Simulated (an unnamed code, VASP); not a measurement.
Two plane-wave programs on Si48H20CO

```xyz
70
Lattice="7.6806 7.6806 0.0000 -7.6806 7.6806 0.0000 0.0000 0.0000 23.4276" Properties=species:S:1:pos:R:3 pbc="T T T"
Si    3.0744    7.6686    9.5360
Si    1.0760   11.5296    9.6078
Si   -6.7754    7.7195    9.5906
Si    0.8694    3.8312   10.0905
Si    3.3090   11.5564   10.3229
Si   -4.3920    7.6720    9.9581
Si    3.2942    3.8122   10.4036
Si    0.8093    7.6628    9.8005
Si    3.7668    9.7643    8.8291
Si    0.0376   13.4493    8.7730
Si    0.0710    2.0181    8.7961
Si    0.0937    5.6861    8.8353
Si   -3.9144    5.6776    8.8334
Si   -3.9453    9.7097    8.8776
Si    3.7516    5.5663    8.8637
Si    0.0531    9.5886    8.7915
Si   -1.9293    1.9501    7.5579
Si   -5.7050    5.7917    7.3264
Si    1.9553    1.9030    7.3599
Si    1.9220    5.7480    7.3740
Si   -1.9127    5.7382    7.5895
Si   -1.9693    9.6226    7.5811
Si    5.7078    5.7346    7.5497
Si    1.9438    9.6013    7.3360
Si    5.7390    7.6819    6.1955
Si    1.9335   11.5372    6.0272
Si   -5.7715    7.6983    6.0165
Si    1.9307    3.8287    6.0392
Si   -1.9060    3.8511    6.1573
Si   -1.9272    7.6810    6.2103
Si   -1.9099   11.5114    6.1570
Si    1.8996    7.6607    6.0512
Si    3.8473    7.6797    4.7556
Si   -0.0143   11.5222    4.7392
Si   -0.0488    0.0013    4.7518
Si   -0.0103    3.8398    4.7406
Si   -3.8029    3.8460    4.7349
Si   -3.8112    7.6810    4.7506
Si    3.8705    3.8347    4.7367
Si   -0.0429    7.6794    4.7582
Si    3.8403    9.6007    3.4089
Si    0.0000   13.4410    3.4089
Si    0.0000    1.9201    3.4089
Si    0.0000    5.7604    3.4089
Si   -3.8403    5.7604    3.4089
Si   -3.8403    9.6007    3.4089
Si    3.8403    5.7604    3.4089
Si    0.0000    9.6007    3.4089
H     5.0174    9.6007    2.5000
H     2.6632    9.6007    2.5000
H     1.1771   13.4410    2.5000
H    -1.1771   13.4410    2.5000
H     1.1771    1.9201    2.5000
H    -1.1771    1.9201    2.5000
H     1.1771    5.7604    2.5000
H    -1.1771    5.7604    2.5000
H    -2.6632    5.7604    2.5000
H    -5.0174    5.7604    2.5000
H    -2.6632    9.6007    2.5000
H    -5.0174    9.6007    2.5000
H     5.0174    5.7604    2.5000
H     2.6632    5.7604    2.5000
H     1.1771    9.6007    2.5000
H    -1.1771    9.6007    2.5000
H    -4.0041    8.0505   13.5316
H    -4.1769    9.4294   12.3958
H    -5.5457    8.3035   12.6521
H     0.1671    3.7867   11.4211
O    -3.9471    7.5178   11.5534
C    -4.4465    8.3762   12.5818
```

Alike in both runs: task single point; functional PBE; dispersion D3(BJ); k mesh 1 × 1 × 1; occupations gaussian, width 0.03 eV; no spin polarisation.

```csv
,VASP,unnamed code
version,VASP 6.6.1,unnamed code
potentials or method,"VASP PAW PBE potentials, release 64 (Si, H, O, C)","scalar-relativistic, plane waves, PAW"
plane-wave cutoff (eV),520,420
valence electrons in the cell,222,222
```

|  | VASP | unnamed code | unnamed code less VASP |
| --- | --- | --- | --- |
| gap on the k mesh at the Fermi level (eV) | 0.47 | 0.47 | -0.003 |
| rms of the force components (eV/Å) | 0.092 | 0.090 | -0.0026 |

Time and hardware:

|  | VASP | unnamed code |
| --- | --- | --- |
| wall time | not given | 4.5 s |
| run on | 1 core | 4 threads |
| processor | virtual AMD Turin | AMD EPYC 7R13 (Zen 3) |
| GPUs | none | 1 NVIDIA H100 GPU |
| launch command | `mpirun -np 1 vasp_gam > vasp.out` | not recorded |

Each time is that of a single run on a host shared with other jobs, which can slow it. A run may also have computed things that aren't shown. The unnamed code was a development build.
